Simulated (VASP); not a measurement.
The system is MoS2.

```
CELL_PARAMETERS angstrom
3.16900 0.00000 0.00000
-1.58450 2.74443 0.00000
0.00000 0.00000 12.32400
ATOMIC_POSITIONS crystal
Mo 0.33333 0.66667 0.25000
Mo 0.66667 0.33333 0.75000
S 0.33333 0.66667 0.62300
S 0.66667 0.33333 0.12300
S 0.33333 0.66667 0.87700
S 0.66667 0.33333 0.37700
```

Base run:

```yaml
Program: VASP 6.6.1
Functional: BLYP
Potentials_or_basis: VASP PAW PBE potentials, release 64 (Mo_sv, S)
Cutoff: 500 eV
k_mesh: 8 × 8 × 2
Occupations: fermi-dirac, width 0.15 eV
Spin: no spin polarisation
```

Its results: band gap on the k mesh 1.00 eV (least direct gap 1.92 eV); pressure 9.4 GPa; largest force 0.332 eV/Å.

Q: The run is repeated on the same cell with these changes: functional from BLYP to RPBE. What comes out?

A: Band gap on the k mesh 1.04 eV (least direct gap 1.94 eV); pressure 4.5 GPa; largest force 0.024 eV/Å.

Caveats: the cell stands under pressure; the PAW data sets were made with another functional, which shifts forces and pressure a little; this functional lacks dispersion, which binds layers or chains, so the pressure and a relaxed spacing across them are unreliable.

A k mesh can miss the band edges.

Wall-clock times with 6 atoms in the input: RPBE single point, 38 s; BLYP single point, 84 s. They ran on one MPI rank of Intel Xeon 8481C. Launch command: `mpirun -np 1 vasp_std > vasp.out`. The times give a sense of scale, and aren't a controlled comparison. The hosts were shared with other jobs, which can slow a run.
